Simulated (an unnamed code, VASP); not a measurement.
**MnO in VASP and in the unnamed code**

INCAR

```
SYSTEM = MnO
PREC     = Accurate       ! precision mode
ENCUT    = 600            ! plane-wave cutoff, eV
EDIFF    = 1E-7           ! SCF threshold, eV
ISMEAR   = 0              ! smearing method
SIGMA    = 0.01           ! smearing width, eV
LREAL    = .False.        ! projectors in reciprocal space
LASPH    = .True.         ! aspherical terms in the spheres
NELM     = 200            ! most SCF steps
ALGO     = Normal         ! electronic algorithm
ISIF     = 3              ! what is computed and relaxed
LWAVE    = .False.        ! write WAVECAR
LCHARG   = .False.        ! write CHGCAR
ISPIN    = 2              ! spin polarisation
MAGMOM   = 5 -5 0 0       ! initial moments
LORBIT   = 11             ! projections on sites
LMAXMIX  = 4              ! l up to which the mixer works
LDAU     = .True.         ! DFT+U
LDAUTYPE = 2            
LDAUL    = 2 -1           ! shell
LDAUU    = 6 0            ! U, eV
LDAUJ    = 0 0          
LDAUPRINT= 1            
GGA      = PE             ! functional
IBRION   = 2              ! ionic algorithm
NSW      = 80             ! ionic steps
EDIFFG   = -0.003         ! ionic threshold
GGA_COMPAT= .False.      
NELMIN   = 4
```

The input KPOINTS:

```
Automatic mesh
0
Gamma
  6 6 6
  0 0 0
```

POSCAR

```
MnO
1.0
    2.2158000000      2.2158000000      4.4316000000
    4.4316000000      2.2158000000      2.2158000000
    2.2158000000      4.4316000000      2.2158000000
Mn O
2 2
Direct
    0.0000000000      0.0000000000      0.0000000000
    0.5000000000      0.5000000000      0.5000000000
    0.2500000000      0.2500000000      0.2500000000
    0.7500000000      0.7500000000      0.7500000000
```

Input for the unnamed code:

```yaml
crystal:
  lattice:
    - [2.2158, 2.2158, 4.4316]
    - [4.4316, 2.2158, 2.2158]
    - [2.2158, 4.4316, 2.2158]
  atoms:
    - { symbol: Mn, position: [0.0, 0.0, 0.0], spin: 5.0 }
    - { symbol: Mn, position: [0.5, 0.5, 0.5], spin: -5.0 }
    - { symbol: O, position: [0.25, 0.25, 0.25] }
    - { symbol: O, position: [0.75, 0.75, 0.75] }
magnetization:
  spin_polarized: true
scf:
  occupations: { method: fixed }
output:
  forces: true
  stress: true
  populations: true
  write_density: true
  write_potential: true
  elf: true
  volumetric_format: npy
hamiltonian:
  hubbard: { sites: [{ species: Mn, l: d, u_eff: 6.0 }] }
  xc: pbe
relax:
  f_tol: 0.003
  cell: { stress_tol: 0.02 }
kpoints:
  mp_grid: { grid: [6, 6, 6] }
```

Alike in both runs: task relaxation of cell and atoms; functional PBE; k mesh 6 × 6 × 6; collinear spin; Hubbard terms Mn d U = 6.0 eV.

|  | VASP | unnamed code |
| --- | --- | --- |
| version | VASP 6.6.1 | unnamed code |
| potentials or method | VASP PAW PBE potentials, release 64 (Mn_pv, O) | scalar-relativistic, plane waves, PAW |
| plane-wave cutoff (eV) | 600 | 420 |
| occupations | gaussian, width 0.01 eV | fixed |
| valence electrons in the cell | 38 | 42 |

|  | VASP | unnamed code | unnamed code less VASP |
| --- | --- | --- | --- |
| gap on the k mesh at the Fermi level, each at its own relaxed structure (eV) | 1.92 | 1.74 | -0.186 |
| net moment per atom (μB) | 0.00 | 0.00 | 0.000 |
| size of the moment on the site where the two differ most (μB) | 4.65 | 4.34 | -0.318 |
| relaxed volume (Å³/atom) | 11.48 | 11.69 | +0.215 |
| relaxed length of the cell vector where the two differ most in proportion (Å) | 5.479 | 5.515 | +0.0361 |

Site moments also hang on the region over which each program counts them. The programs project onto different local orbitals, so the same U acts differently, and such runs can settle in different states. VASP's potentials hold 38 valence electrons a cell and the unnamed code's 42, so a difference there can come from the potentials and not from the codes. The unnamed code's warnings: end state compared.

Cost of the runs:

|  | VASP | unnamed code |
| --- | --- | --- |
| wall time | not given | 58 s |
| run on | 1 core | 4 threads |
| processor | virtual AMD Turin | Intel Xeon at 2.5 GHz (Skylake/Cascade Lake) |
| launch command | `mpirun -np 1 vasp_std > vasp.out` | `dft run input.yaml --threads 4 --pin off --max-ram 12288MiB --backend cpu --events-out ev --progress --plain --runs-dir out` |

Each run was timed once on a host shared with other jobs, which can slow it. The unnamed code's time covers its whole relaxation, of 9 steps. The unnamed code was a development build.
